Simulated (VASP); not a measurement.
Input of a VASP 6.6.1 run:

INCAR

```
PREC = Accurate
ENCUT = 520
EDIFF = 1E-6
ISMEAR = 0
SIGMA = 0.15
LREAL = False
LASPH = True
NELM = 100
ALGO = Normal
ISIF = 2
LWAVE = False
LCHARG = False
GGA = PE
NBANDS = 12
```

File KPOINTS:

```
Automatic mesh
0
Gamma
  24 24 12
```

The input POSCAR:

```
P
1.0
    2.5323653337      0.0000000000      0.0051694020
    0.0000000000      2.3848871039      0.0000000000
   -0.0105608953      0.0000000000      4.8446881202
P
2
Direct
    0.9999995512      0.0000000000      0.2500188639
    0.0000004488      0.0000000000      0.7499811361
```

Potentials or basis: VASP PAW PBE potentials, release 64 (P).

The run is started by

```sh
$ cat potpaw_PBE.64/P/POTCAR > POTCAR
$ mpirun -np 1 vasp_std > vasp.out
```

(1) Estimate the band gap on the k mesh.

(2) Predict the pressure.

## Answers

(1) zero (bands 5 and 6 overlap by 9.05 eV).

(2) 0.5 GPa.

Caveat: the cell differs from its parent crystal (strain +0.0300 x Voigt [1, -1, 0, 0, 0, 0]); the stress differs along the axes, from -7 to 6 GPa.

The PBE single point behind this (2 atoms in its input) needed 3.2 min on one MPI rank of Intel Xeon Platinum 8488C (Sapphire Rapids). The host was shared, so the time is rough.
